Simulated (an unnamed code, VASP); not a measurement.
## CaF2: VASP beside the unnamed code

File INCAR:

```
SYSTEM = CaF2
ALGO = Normal
EDIFF = 1E-6
ENCUT = 600
GGA = CA
GGA_COMPAT = .False.
ISIF = 2
ISMEAR = -1
LASPH = .True.
LCHARG = .False.
LREAL = .False.
LWAVE = .False.
NBANDS = 19
NELM = 120
PREC = Accurate
SIGMA = 0.05
```

The input KPOINTS:

```
k-points
0
Gamma
  7 7 9
  0 0 0
```

POSCAR

```
CaF2
1.0
    3.6988968825      0.0000000000      0.0000000000
    0.0000000000      3.6988968825      0.0000000000
    0.0000000000      0.0000000000      2.9820390729
Ca F
1 2
Direct
    0.0000000000      0.0000000000      0.5000000000
    0.5000000000      0.0000000000      0.0000000000
    0.0000000000      0.5000000000      0.0000000000
```

input.yaml

```yaml
crystal:
  lattice:
    - [3.6988968825, 0.0, 0.0]
    - [0.0, 3.6988968825, 0.0]
    - [0.0, 0.0, 2.9820390729]
  atoms:
    - { symbol: Ca, position: [0.0, 0.0, 0.5] }
    - { symbol: F, position: [0.5, 0.0, 0.0] }
    - { symbol: F, position: [0.0, 0.5, 0.0] }
hamiltonian:
  xc: lda
  pseudopotentials: { kind: paw }
kpoints:
  mp_grid: { grid: [7, 7, 9] }
scf:
  occupations: { method: fermi_dirac, width: 0.05 }
output:
  forces: true
  stress: true
  eigenvalues: true
  write_density: true
  write_potential: true
  elf: true
  volumetric_format: npy
```

Alike in both runs: task single point; functional LDA; k mesh 7 × 7 × 9; occupations fermi-dirac, width 0.05 eV; no spin polarisation.

```csv
,VASP,unnamed code
version,VASP 6.6.1,unnamed code
potentials or method,"VASP PAW LDA potentials, release 64 (Ca_sv, F)",unnamed-code PAW
plane-wave cutoff (eV),600,420
valence electrons in the cell,24,24
```

VASP gave:

| Quantity | Value |
| --- | --- |
| gap on the k mesh at the Fermi level (eV) | 4.93 |
| least direct gap on the mesh (eV) | 5.51 |
| pressure (GPa) | -5.2 |
| traceless stress, the component that is largest in VASP (GPa) | -0.08 |

Problem. Estimate the unnamed code's values.

Solution. gap on the k mesh at the Fermi level (eV): 4.96; least direct gap on the mesh (eV): 5.53; pressure (GPa): -5.5; traceless stress, the component that is largest in VASP (GPa): -0.25.

LDA's correlation is that of Perdew and Zunger in VASP and of Perdew and Wang (1992) in the unnamed code.

Noted on the unnamed code's run: odd divisions of the mesh miss points on the zone boundary, where band edges often lie, so the gap on the mesh can be too wide.

Run times:

- unnamed code: 1.9 s of wall time on 2 threads of an Intel Xeon at 2.7 GHz, started by `dft run input.yaml --threads 2 --pin off --max-ram 5632MiB --backend cpu --events-out ev --progress --plain --runs-dir out`.

Each time is that of a single run on a host shared with other jobs, which can slow it. A time includes anything else that the run computed. The unnamed code was a development build. These times show the scale of the cost.
